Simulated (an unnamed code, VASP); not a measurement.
**One calculation of Cu, two programs**

INCAR

```
SYSTEM = Cu
PREC = Accurate
ENCUT = 520
EDIFF = 1E-7
ISMEAR = 0
SIGMA = 0.15
LREAL = .False.
LASPH = .True.
NELM = 100
ALGO = Fast
ISIF = 2
LWAVE = .False.
LCHARG = .True.
GGA = PS
LELF = .True.
LVHAR = .True.
NBANDS = 42
```

File KPOINTS:

```
Automatic mesh
0
Gamma
  27 27 5
  0 0 0
```

File POSCAR:

```
Cu
1.0
    1.7816860089     -1.7816860089      0.0000000000
    1.7816860089      0.0000000000     -1.7816860089
    7.1267440355      7.1267440355      7.1267440355
Cu
6
Direct
    0.6666666667      0.6666666667      0.1666666667
    0.0000000000      0.0000000000      0.0000000000
    0.3333333333      0.3333333333      0.3333333333
    0.6666666667      0.6666666667      0.6666666667
    0.0000000000      0.0000000000      0.5000000000
    0.3333333333      0.3333333333      0.8333333333
```

Input for the unnamed code:

```yaml
crystal:
  lattice:
    - [1.7816860089, -1.7816860089, 0.0]
    - [1.7816860089, 0.0, -1.7816860089]
    - [7.1267440355, 7.1267440355, 7.1267440355]
  atoms:
    - { symbol: Cu, position: [0.6666666667, 0.6666666667, 0.1666666667] }
    - { symbol: Cu, position: [0.0, 0.0, 0.0] }
    - { symbol: Cu, position: [0.3333333333, 0.3333333333, 0.3333333333] }
    - { symbol: Cu, position: [0.6666666667, 0.6666666667, 0.6666666667] }
    - { symbol: Cu, position: [0.0, 0.0, 0.5] }
    - { symbol: Cu, position: [0.3333333333, 0.3333333333, 0.8333333333] }
basis:
  ecutwfc: 420
kpoints:
  mp_grid: { grid: [27, 27, 5] }
hamiltonian:
  xc: pbesol
scf:
  occupations: { method: gaussian, width: 0.15 }
output:
  forces: true
  stress: true
  eigenvalues: true
  write_density: true
  write_potential: true
  elf: true
  volumetric_format: npy
```

Alike in both runs: task single point; functional PBEsol; k mesh 27 × 27 × 5; occupations gaussian, width 0.15 eV; no spin polarisation.

```csv
,VASP,unnamed code
version,VASP 6.6.1,unnamed code
potentials or method,"VASP PAW PBE potentials, release 64 (Cu)","scalar-relativistic, plane waves, PAW"
plane-wave cutoff (eV),520,420
valence electrons in the cell,66,114
```

|  | VASP | unnamed code | unnamed code less VASP |
| --- | --- | --- | --- |
| gap on the k mesh at the Fermi level (eV) | none | none | - |
| pressure (GPa) | 0.8 | 0.0 | -0.78 |

VASP's potentials were made for PBE, not for PBEsol. A gap of «none» marks a metal or a gap that the smearing closes. With one functional, cell and mesh, what is left measures potentials, basis and numerics. VASP's potentials hold 66 valence electrons a cell and the unnamed code's 114, so a difference there can come from the potentials and not from the codes.

Cost of the runs:

|  | unnamed code | VASP |
| --- | --- | --- |
| wall time | 46 s | not given |
| run on | 2 threads | 1 core |
| processor | Arm Neoverse V2 | AMD EPYC 9R45 (Zen 5) |
| launch command | `dft run input.yaml --threads 2 --pin off --max-ram 5120MiB --backend cpu --events-out ev --progress --plain --runs-dir out` | `mpirun -np 1 vasp_std > vasp.out` |

Each run was timed once on a shared host, so it is rough. A run may also have computed things that aren't shown. The unnamed code was a development build. These times show the scale of the cost.
